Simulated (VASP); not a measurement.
**Al: vibrations by perturbation theory with LDA**

Al:

```
Al
1.0
     2.81120    0.00000    0.00000
    -1.40560    2.43457    0.00000
     0.00000    0.00000    4.66590
Al
2
Direct
  0.33333 0.66667 0.25000
  0.66667 0.33333 0.75000
```

This isn't the form of Al at room conditions, which is fcc.

```yaml
Program: VASP 6.6.1
Task: vibrations by perturbation theory
Functional: LDA
Potentials_or_basis: VASP PAW LDA potentials, release 64 (Al)
Cutoff: 500 eV
k_mesh: 15 × 15 × 8
Occupations: fermi-dirac, width 0.15 eV
Spin: no spin polarisation
Dipole_correction: no
Further_INCAR_settings: ALGO = Normal; EDIFF = 1e-08; IBRION = 8; NSW = 1
```

* Highest phonon frequency at Γ: 307 cm⁻¹

Phonon frequencies in cm⁻¹ (negative: imaginary):
```
              q point        frequencies
(0.000, 0.000, 0.000)  0 0 0 143 143 307
```

Wall time 110 s on 1 thread of Intel Xeon 8481C (shared host), peak memory 0.34 GiB.
